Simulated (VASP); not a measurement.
Here is a VASP 6.6.1 calculation.

The input INCAR:

```
  ALGO = Normal
  DIPOL = 0.5 0.5 0.304
  EDIFF = 1E-7
  EDIFFG = -0.005
  ENCUT = 700
  GGA = PS
  GGA_COMPAT = False
  IBRION = 2
  IDIPOL = 3
  ISIF = 3
  ISMEAR = -1
  LASPH = True
  LATTICE_CONSTRAINTS = .TRUE. .TRUE. .FALSE.
  LCHARG = False
  LDIPOL = True
  LREAL = False
  LWAVE = False
  NELM = 120
  NELMDL = -8
  NELMIN = 4
  NSW = 80
  PREC = Accurate
  SIGMA = 0.02
```

File KPOINTS:

```
k-points
0
Gamma
  12 12 1
```

File POSCAR:

```
TePdO
1.0
    3.6165077917      0.0000000000      0.0000000000
   -1.8082538959      3.1319876206      0.0000000000
    0.0000000000      0.0000000000     29.6027251312
Pd O Te
1 1 1
Direct
    0.0000000000      0.0000000000      0.3109652531
    0.3333333333      0.6666666667      0.3395680570
    0.6666666667      0.3333333333      0.2615448813
```

Potentials or basis: VASP PAW PBE potentials, release 64 (Pd, O, Te).

The run is started by

```bash
$ cat potpaw_PBE.64/Pd/POTCAR potpaw_PBE.64/O/POTCAR potpaw_PBE.64/Te/POTCAR > POTCAR
$ mpirun -np 1 vasp_std > vasp.out
```

(1) What does it give for the space group after relaxing (to 0.1 Å)?

(2) Estimate the relaxed cell.

(3) Predict the band gap on the k mesh.

## Answers

(1) P3m1 (No. 156).

(2) a = 3.488 Å, b = 3.488 Å, c = 29.603 Å, α = 90.00°, β = 90.00°, γ = 120.00°.

(3) zero (bands 11 and 12 overlap by 0.28 eV).

Caveat: the relaxation moved the vacuum too, so the length across it says nothing of the material; spin-orbit coupling is left out, which moves the levels of the heavy elements.

The PBEsol cell relaxation behind this (3 atoms in its input) needed 40 min of wall time on one MPI rank of Intel Xeon Platinum 8559C (Emerald Rapids). The host was shared with other jobs.
